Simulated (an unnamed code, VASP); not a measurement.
TeWSe in VASP and in the unnamed code

```
Se W Te
1.0
     3.35654    0.00000    0.00000
    -1.67827    2.90685    0.00000
     0.00000    0.00000   21.68000
Se W Te
1 1 1
Cartesian
  1.6783 0.9689 7.4270
  0.0000 1.9379 9.0530
  1.6783 0.9689 10.9300
```

Alike in both runs: task single point; functional PBEsol; k mesh 12 × 12 × 1; occupations gaussian, width 0.04 eV; no spin polarisation.

|  | VASP | unnamed code |
| --- | --- | --- |
| version | VASP 6.6.1 | unnamed code |
| potentials or method | VASP PAW PBE potentials, release 64 (Se, W_sv, Te), cutoff 400 eV | scalar-relativistic, plane waves, PAW |
| valence electrons in the cell | 26 | 46 |

|  | VASP | unnamed code | unnamed code less VASP |
| --- | --- | --- | --- |
| gap on the k mesh at the Fermi level (eV) | 1.50 | 1.50 | -0.003 |
| least direct gap on the mesh (eV) | 1.59 | 1.59 | +0.004 |
| rms of the force components (eV/Å) | 0.040 | 0.017 | -0.0235 |

VASP's potentials were made for PBE, not for PBEsol, and the unnamed code warns of the same on its side. Atom by atom the forces differ by 0.024 eV/Å (rms over components). VASP's potentials hold 26 valence electrons a cell and the unnamed code's 46, so a difference there can come from the potentials and not from the codes.

Spin-orbit coupling is off throughout.

Time and hardware:

|  | VASP | unnamed code |
| --- | --- | --- |
| wall time | not given | 9 s |
| run on | 1 core | 2 threads |
| processor | AMD EPYC 7R13 (Zen 3) | Arm Neoverse V2 |
| launch command | `mpirun -np 1 vasp_std > vasp.out` | `dft run input.yaml --threads 2 --pin off --max-ram 5120MiB --backend cpu --events-out ev --progress --plain --runs-dir out` |

Each run was timed once on a host shared with other jobs, which can slow it. A run may also have computed things that aren't shown. The unnamed code was a development build. These times show the scale of the cost.
